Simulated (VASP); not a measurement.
# H3C2N in VASP: further runs

Runs on H3C2N. Level: PBE+D3(BJ). Tasks: single point, relaxation of the atoms.

All numbers are computed with VASP 6.6.1; they aren't measurements. Logs are shortened: lines on timing, memory, paths and dates and some standing lists are left out, and cuts for length are marked.

**1. The cell of the first run**

The cell holds a disordered packing, 36 atoms: a = 8.052 Å, b = 8.052 Å, c = 8.052 Å, α = 90.00°, β = 90.00°, γ = 90.00°.

**2. Single point, PBE+D3(BJ)**

INCAR reads:

```
PREC     = Accurate       # precision mode
ENCUT    = 520            # plane-wave cutoff, eV
EDIFF    = 1E-6           # SCF threshold, eV
ISMEAR   = -1             # smearing method
SIGMA    = 0.05           # smearing width, eV
LREAL    = Auto         
LASPH    = True           # aspherical terms in the spheres
NELM     = 60             # most SCF steps
ALGO     = Normal         # electronic algorithm
ISIF     = 2              # what is computed and relaxed
LWAVE    = False          # write WAVECAR
LCHARG   = True           # write CHGCAR
GGA      = PE             # functional
IVDW     = 12             # dispersion correction
LELF     = True           # ELF
LVHAR    = True         
NBANDS   = 72             # bands
```

KPOINTS reads:

```
regular mesh
0
Gamma
  1 1 1
```

POSCAR reads:

```
H3C2N
1.0
    8.0517480000      0.0000000000      0.0000000000
    0.0000000000      8.0517480000      0.0000000000
    0.0000000000      0.0000000000      8.0517480000
C N H
12 6 18
Direct
    0.6997983543      0.5452977416      0.2190828625
    0.5611079731      0.4655262435      0.1459558844
    0.2333530558      0.6995251217      0.9012452948
    0.1373117986      0.7267490239      1.0423699301
    0.3408949212      0.0588443652      0.1316732714
    0.5198001726      0.0715124219      0.1624243580
    0.7198436911      0.2402459689      0.7542088997
    0.8922534585      0.2815289301      0.7116963919
    0.8246283913      0.8354459181      0.6397741211
    0.8117492003      0.6924583333      0.7513399575
    0.3663552312      0.5921198726      0.4926011097
    0.3761543456      0.7840160919      0.5048096389
    0.4434316623      0.4237216565      0.0713758056
    0.0614400749      0.7219798732      1.1648526506
    0.6585774915      0.0561244589      0.1625361350
    1.0317138589      0.3291831786      0.7300402347
    0.7675227789      0.5963052992      0.8467974904
    0.4003105909      0.9215266052      0.5221971676
    0.7842769048      0.4509828176      0.2793554890
    0.7482350416      0.6312666517      0.1214518885
    0.6632721243      0.6430032336      0.3072376334
    0.2651970727      0.8138853824      0.8432951454
    0.3544696133      0.6589252421      0.9316486308
    0.1658149262      0.6206230001      0.8051791984
    0.3244885458     -0.0427236421      0.0399416375
    0.2783370766      0.0117986802      0.2554724763
    0.2827212178      0.1782718485      0.0981774392
    0.7186886624      0.1871146489      0.8707674408
    0.6578819903      0.3513398581      0.7939890816
    0.6591239567      0.1778619997      0.6527278300
    0.9266186672      0.8044836972      0.5597045511
    0.7138574133      0.8288262375      0.5626480113
    0.8409975076      0.9540040250      0.7023195460
    0.3235446514      0.5121993386      0.6055579484
    0.3019965354      0.5380446581      0.3777440625
    0.5038036461      0.5622878411      0.5051201304
```

Potentials or basis: VASP PAW PBE potentials, release 64 (C, N, H).

On the command line:

```sh
$ cat potpaw_PBE.64/C/POTCAR potpaw_PBE.64/N/POTCAR potpaw_PBE.64/H/POTCAR > POTCAR
$ mpirun -np 1 vasp_gam > vasp.out
```

OUTCAR:

```text
PREC = Accurate
   ENCUT = 520
   EDIFF = 1E-6
   ISMEAR = -1
   LREAL = Auto
   LASPH = True
   NELM = 60
   ISIF = 2
   GGA = PE
   IVDW = 12
 IVDW          = 12

 ion  position               nearest neighbor table
   1  0.700  0.545  0.219-  21 1.10  20 1.12  19 1.13   2 1.42
   2  0.561  0.466  0.146-  13 1.17   1 1.42
   3  0.233  0.700  0.901-  23 1.06  22 1.06  24 1.14   4 1.39
   4  0.137  0.727  0.042-  14 1.16   3 1.39
   5  0.341  0.059  0.132-  27 1.10  25 1.11  26 1.18   6 1.47
   6  0.520  0.072  0.162-  15 1.12   5 1.47
   7  0.720  0.240  0.754-  28 1.03  29 1.07  30 1.08   8 1.47
   8  0.892  0.282  0.712-  16 1.20   7 1.47
   9  0.825  0.835  0.640-  31 1.07  33 1.09  32 1.09  10 1.46
  10  0.812  0.692  0.751-  17 1.15   9 1.46
  11  0.366  0.592  0.493-  36 1.14  35 1.15  34 1.17  12 1.55
  12  0.376  0.784  0.505-  18 1.13  11 1.55
  13  0.443  0.424  0.071-   2 1.17
  14  0.061  0.722  0.165-   4 1.16
  15  0.659  0.056  0.163-   6 1.12
  16  0.032  0.329  0.730-   8 1.20
  17  0.768  0.596  0.847-  10 1.15
[... 17 lines left out ...]
  35  0.302  0.538  0.378-  11 1.15
  36  0.504  0.562  0.505-  11 1.14

  LATTYP: Found a simple cubic cell.
 ALAT       =     8.0517480000

  Lattice vectors:

 A1 = (   8.0517480000,   0.0000000000,   0.0000000000)
 A2 = (   0.0000000000,   8.0517480000,   0.0000000000)
 A3 = (   0.0000000000,   0.0000000000,   8.0517480000)

Analysis of symmetry for initial positions (statically):
=====================================================================
 Subroutine PRICEL returns:
 Original cell was already a primitive cell.

 Routine SETGRP: Setting up the symmetry group for a
 simple cubic supercell.

 Subroutine GETGRP returns: Found  1 space group operations
 (whereof  1 operations were pure point group operations)
 out of a pool of 48 trial point group operations.

The static configuration has the point symmetry C_1 .

Analysis of symmetry for dynamics (positions and initial velocities):
=====================================================================
 Subroutine PRICEL returns:
 Original cell was already a primitive cell.

 Routine SETGRP: Setting up the symmetry group for a
 simple cubic supercell.

 Subroutine GETGRP returns: Found  1 space group operations
 (whereof  1 operations were pure point group operations)
 out of a pool of 48 trial point group operations.

[... 145 lines left out ...]
   LREAL  =      T    real-space projection
   EDIFFG = 0.1E-04   stopping-criterion for IOM
   NSW    =      0    number of steps for IOM
   IBRION =     -1    ionic relax: 0-MD 1-quasi-New 2-CG
   NFREE  =      0    steps in history (QN), initial steepest desc. (CG)
   ISIF   =      2    stress and relaxation
   ISYM   =      2    0-nonsym 1-usesym 2-fastsym
   POTIM  = 0.5000    time-step for ionic-motion
   TEBEG  =    0.0;   TEEND  =   0.0 temperature during run
   PSTRESS=    0.0 pullay stress
   NELECT =      96.0000    total number of electrons
   NUPDOWN=      -1.0000    fix difference up-down
   EMIN   =  10.00;   EMAX   =-10.00  energy-range for DOS
   EFERMI =   0.00;   METHOD = LEGACY
   ISMEAR =    -1;   SIGMA  =   0.05  broadening in eV -4-tet -1-fermi 0-gaus
   EFERMI_NEDOS =   21; number of points for ismear=-14 and -15
   IALGO  =     38    algorithm
   IMIX   =      4    mixing-type and parameters
     AMIX     =   0.40;   BMIX     =  1.00
     AMIX_MAG =   1.60;   BMIX_MAG =  1.00
  volume/ion in A,a.u.               =      14.50        97.85
  Fermi-wavevector in a.u.,A,eV,Ry     =   0.930983  1.759303 11.792568  0.866729
  Thomas-Fermi vector in A             =   2.057429
   LORBIT       =      0    0 simple, 1 ext, 2 COOP (PROOUT), +10 PAW based schemes
   GGA     = PE    functional components
   LHFCALC =     F    Hartree Fock is set to
   AEXX    =    0.0000 exact exchange contribution
   IVDW    =    12    specifies the selected vdW correction
   LEPSILON=     F    determine dielectric tensor
   LRPA    =     F    only Hartree local field effects (RPA)
 non-spin polarized calculation
  energy-cutoff  :      520.00
  volume of cell :      522.00
 maximum number of plane-waves:      6999
 NGX is ok and might be reduce to    60

 number of electron      96.0000009 magnetization

 Free energy of the ion-electron system (eV)
  ---------------------------------------------------
  ext. energy  EPLUGINS =         0.00000000
  ---------------------------------------------------
  free energy    TOTEN  =      -218.61160970 eV

  energy without entropy =     -218.61160970  energy(sigma->0) =     -218.61160970

 E-fermi :  -3.2763     XC(G=0):  -6.1841

 val. band max:       -4.5155487832   @ k =   0.0000   0.0000   0.0000
 cond. band min:       1.3677285861   @ k =   0.0000   0.0000   0.0000
 fundamental gap:      5.8832773693
 Fermi energy:        -3.2762776583

 k-point     1 :       0.0000    0.0000    0.0000
  band No.  band energies     occupation
      1     -20.2650      2.00000
      2     -20.0210      2.00000
      3     -19.7292      2.00000
      4     -19.5688      2.00000
      5     -19.5302      2.00000
      6     -19.1780      2.00000
[... 52 lines left out ...]
     59       2.7910      0.00000
     60       3.1007      0.00000
 [bands above 60 left out]

------------------------ aborting loop because EDIFF is reached ----------------------------------------

 Edisp (eV)   -1.64300

 E8    (eV) :    -0.3958

  FORCE on cell =-STRESS in cart. coord.  units (eV):
  Direction    XX          YY          ZZ          XY          YZ          ZX
  --------------------------------------------------------------------------------------
  -------------------------------------------------------------------------------------
  Total       5.27855     2.08595     2.61179    -2.49715    -1.14868    -4.01667
  in kB      16.20147     6.40243     8.01638    -7.66452    -3.52565   -12.32839
  external pressure =       10.21 kB  Pullay stress =        0.00 kB

 VOLUME and BASIS-vectors are now :
 -----------------------------------------------------------------------------
  energy-cutoff  :      520.00
  volume of cell :      522.00
      direct lattice vectors                 reciprocal lattice vectors
     8.051748000  0.000000000  0.000000000     0.124196634  0.000000000  0.000000000
     0.000000000  8.051748000  0.000000000     0.000000000  0.124196634  0.000000000
     0.000000000  0.000000000  8.051748000     0.000000000  0.000000000  0.124196634

 POSITION                                       TOTAL-FORCE (eV/Angst)
 -----------------------------------------------------------------------------------
      5.63460      4.39060      1.76400         0.907493      0.545827      0.480258
      4.51790      3.74830      1.17520        -1.423902      0.146252     -0.763957
      1.87890      5.63240      7.25660        -0.617669     -0.196800     -2.456060
      1.10560      5.85160      0.34115        -0.799026     -0.755400      1.296196
      2.74480      0.47380      1.06020        -0.576096     -0.806145      2.174250
      4.18530      0.57580      1.30780        -5.947526      0.117032     -0.769377
[... 28 lines left out ...]
      2.43160      4.33220      3.04150         0.915131      0.947585      1.004475
      4.05650      4.52740      4.06710        -0.928437     -0.126512     -0.851498
 -----------------------------------------------------------------------------------
    total drift:                               -0.015609     -0.004861     -0.010061

  FREE ENERGIE OF THE ION-ELECTRON SYSTEM (eV)
  ---------------------------------------------------
  free  energy   TOTEN  =      -220.2546140649 eV

  energy  without entropy=     -220.2546140648  energy(sigma->0) =     -220.25461406
```

OSZICAR:

```text
N       E                     dE             d eps       ncg     rms          rms(c)
DAV:   1     0.679212621435E+03    0.67921E+03   -0.47379E+04   144   0.117E+03
DAV:   2    -0.154491420121E+03   -0.83370E+03   -0.79726E+03   200   0.268E+02
DAV:   3    -0.239370461109E+03   -0.84879E+02   -0.84232E+02   184   0.911E+01
DAV:   4    -0.241451084740E+03   -0.20806E+01   -0.20736E+01   176   0.169E+01
DAV:   5    -0.241515832756E+03   -0.64748E-01   -0.64655E-01   184   0.272E+00    0.270E+01
DAV:   6    -0.222361359928E+03    0.19154E+02   -0.36289E+01   176   0.187E+01    0.144E+01
DAV:   7    -0.219120812199E+03    0.32405E+01   -0.72280E+00   176   0.914E+00    0.736E+00
DAV:   8    -0.218631864018E+03    0.48895E+00   -0.16136E+00   176   0.461E+00    0.284E+00
DAV:   9    -0.218606817286E+03    0.25047E-01   -0.19427E-01   168   0.166E+00    0.780E-01
DAV:  10    -0.218609285357E+03   -0.24681E-02   -0.24668E-02   168   0.698E-01    0.319E-01
DAV:  11    -0.218611693909E+03   -0.24086E-02   -0.83485E-03   160   0.378E-01    0.169E-01
DAV:  12    -0.218611909964E+03   -0.21606E-03   -0.12146E-03   168   0.167E-01    0.790E-02
DAV:  13    -0.218611685557E+03    0.22441E-03   -0.78389E-04   168   0.126E-01    0.311E-02
DAV:  14    -0.218611646357E+03    0.39200E-04   -0.15933E-04   176   0.522E-02    0.203E-02
DAV:  15    -0.218611618867E+03    0.27490E-04   -0.50514E-05   160   0.297E-02    0.107E-02
DAV:  16    -0.218611611620E+03    0.72472E-05   -0.11210E-05   192   0.156E-02    0.491E-03
DAV:  17    -0.218611610185E+03    0.14347E-05   -0.55669E-06   168   0.992E-03    0.291E-03
DAV:  18    -0.218611609697E+03    0.48781E-06   -0.11211E-06   120   0.533E-03
   1 F= -.22025461E+03 E0= -.22025461E+03  d E =-.483765E-10
```

Run time: 1.9 min. Hardware: 1 thread of Intel Xeon Platinum 8259CL at 2.50GHz (Skylake/Cascade Lake), shared host; peak memory 0.47 GiB.

What came out:

```yaml
Free_energy: -220.2546 eV
Pressure: 1.0 GPa
Largest_force: 7.074 eV/Å
Band_gap_on_the_k_mesh: 5.88 eV
Dispersion_energy_per_atom: -0.046 eV
```

Forces on the atoms (eV/Å):
```
C    0.907  0.546  0.480
C   -1.424  0.146 -0.764
C   -0.618 -0.197 -2.456
C   -0.799 -0.755  1.296
C   -0.576 -0.806  2.174
C   -5.948  0.117 -0.769
C    1.092  1.061 -2.076
C    2.423  1.212  1.676
C    0.184 -1.653  0.078
C   -0.393  2.551 -0.890
C    0.865  0.036  0.856
C   -1.454 -6.920 -0.195
N    0.487 -0.107  0.402
N   -0.378  0.380  0.616
N    5.627 -0.316  0.371
N   -2.522 -1.076 -1.098
N   -0.300 -1.456  1.269
N    0.677  4.127  0.451
H   -0.139  0.998 -0.671
H    0.705 -1.032  0.194
H   -0.287 -0.427  0.462
H   -0.205  1.337 -0.881
H    1.040 -1.316  0.452
H    0.711  0.345  0.996
H   -0.076  0.731  0.190
H    0.810  0.693 -1.724
H    0.270 -0.337 -0.201
H    0.157 -2.180  2.013
H   -0.475  1.208 -0.587
H   -0.618 -0.474 -0.078
H    0.821  0.435 -0.715
H   -0.317  0.497 -0.129
H   -0.002  0.061  0.177
H   -0.235  1.752 -1.073
H    0.915  0.948  1.004
H   -0.928 -0.127 -0.851
```

Stress tensor (GPa, compression positive):
```
 1.62 -0.77 -1.23
-0.77  0.64 -0.35
-1.23 -0.35  0.80
```

Caveat: the k points lie up to 0.78 Å⁻¹ apart; the atoms stand as in a frame of molecular dynamics.

(Continued in part 2 of 2.)
